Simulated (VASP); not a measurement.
Input of a VASP 6.6.1 run:

POSCAR

```
Pb
1.0
    0.0000000000      2.4750200000      2.4750200000
    2.4750200000      0.0000000000      2.4750200000
    2.4750200000      2.4750200000      0.0000000000
Pb
1
Direct
    0.0000000000      0.0000000000      0.0000000000
```

INCAR.step1

```
SYSTEM = Pb
  ALGO = Normal
  EDIFF = 1E-5
  ENCUT = 520
  GGA = PE
  ISIF = 2
  ISMEAR = -4
  LASPH = .True.
  LCHARG = .False.
  LREAL = .False.
  LWAVE = .True.
  NBANDS = 13
  NELM = 60
  PREC = Accurate
  SIGMA = 0.05
```

Contents of INCAR.step2:

```
SYSTEM = Pb
  AEXX = 0.25
  ALGO = Normal
  EDIFF = 1E-6
  ENCUT = 520
  GGA = PE
  ISIF = 2
  ISMEAR = -4
  ISTART = 1
  LASPH = .True.
  LCHARG = .False.
  LHFCALC = .True.
  LREAL = .False.
  LWAVE = .False.
  NBANDS = 13
  NELM = 60
  PREC = Accurate
  PRECFOCK = Normal
  SIGMA = 0.05
```

KPOINTS

```
k-points
0
Gamma
  7 7 7
  0 0 0
```

Potentials or basis: VASP PAW PBE potentials, release 64 (Pb_d).

Command:

```console
$ cat potpaw_PBE.64/Pb_d/POTCAR > POTCAR
$ cp INCAR.step1 INCAR
$ mpirun -np 1 vasp_std > vasp.out
$ cp INCAR.step2 INCAR
$ mpirun -np 1 vasp_std > vasp.out
```

(1) What does it give for the band gap on the k mesh?

(2) Estimate the pressure.

Answers

(1) zero (bands 7 and 8 overlap by 10.46 eV).

(2) 2.9 GPa.

Caveat: the PAW data sets were made with another functional, which shifts forces and pressure a little; spin-orbit coupling is left out, which moves the levels of the heavy elements; tetrahedron occupations give inexact forces and stress in metals.

Timing: the PBE0 single point behind this needed 19 min on one MPI rank of Intel Xeon 6975P-C (Granite Rapids). The host was shared with other jobs, which can slow a run.
